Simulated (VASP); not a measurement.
Runs of VASP 6.6.1 on Cu. It takes space group P6_3/mmc (No. 194, hexagonal). The conventional cell has a = 2.531 Å, b = 2.531 Å, c = 8.262 Å, α = 90.00°, β = 90.00°, γ = 120.00°. Within 3.3 Å of Cu (site symmetry -3m) lie 12 Cu at 2.53 Å. Cu (site symmetry -6m2) has 12 Cu at 2.53 Å within 3.3 Å. This isn't the form of Cu at room conditions, which is fcc.

```tsv
k mesh	gap on the mesh (eV)	pressure (GPa)
5 × 5 × 2	none	(a)
6 × 6 × 2	none	-7.0
10 × 10 × 3	none	-7.3
12 × 12 × 4	none	-7.3
```

Alike in all rows: task single point; level LDA; potentials or basis VASP PAW LDA potentials, release 64 (Cu); no spin polarisation; cell as given; cutoff (eV) 600; smearing fermi-dirac 0.1 eV.

Question: Fill in the values left out.

Answer: (a) -8.0.

Caveats: some runs use coarse meshes; the cell stands under tension (at least some runs).

A gap of «none» marks levels without a gap at the run's occupations.

Run times: 4 timed runs behind this (LDA single point; inputs of 4 atoms) took 14 to 51 s of wall time each, on one MPI rank of Intel Xeon 8481C or Intel Xeon Platinum 8488C (Sapphire Rapids). The hosts were shared with other jobs, which can slow a run.
